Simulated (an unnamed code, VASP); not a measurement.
# Two plane-wave programs on CdSnO2

```
CELL_PARAMETERS angstrom
3.40781 0.00000 0.00000
-1.70391 2.95125 0.00000
0.00000 0.00000 6.10308
ATOMIC_POSITIONS crystal
Cd 0.00000 0.00000 0.50000
Sn 0.00000 0.00000 0.00000
O 0.33333 0.66667 0.72820
O 0.66667 0.33333 0.27180
```

Alike in both runs: functional PBE; k mesh 15 × 15 × 8; occupations gaussian, width 0.1 eV; no spin polarisation.

The unnamed code relaxed the structure, and its values are those at the end. VASP's run is a single point on that final structure, the one shown.

|  | VASP | unnamed code |
| --- | --- | --- |
| version | VASP 6.6.1 | unnamed code |
| potentials or method | VASP PAW PBE potentials, release 64 (Cd, Sn_d, O) | scalar-relativistic, plane waves, PAW |
| plane-wave cutoff (eV) | 520 | 420 |
| valence electrons in the cell | 38 | 46 |

|  | VASP | unnamed code | unnamed code less VASP |
| --- | --- | --- | --- |
| gap on the k mesh at the Fermi level (eV) | none | none | - |
| pressure (GPa) | 0.5 | 0.0 | -0.48 |
| rms of the force components (eV/Å) | 0.020 | 0.000 | -0.0195 |

A gap of «none» marks a metal or a gap that the smearing closes. VASP's potentials hold 38 valence electrons a cell and the unnamed code's 46, so a difference there can come from the potentials and not from the codes.

Run times:

- unnamed code: 35 s of wall time on 1 thread of an Intel Xeon 6975P-C (Granite Rapids), started by `dft run input.yaml --threads 1 --pin off --max-ram 2048MiB --backend cpu --events-out ev --progress --plain --runs-dir out`.

Each run was timed once on a host shared with other jobs, which can slow it. The unnamed code's time covers its whole relaxation, of 4 steps. The unnamed code was a development build. These times show the scale of the cost.
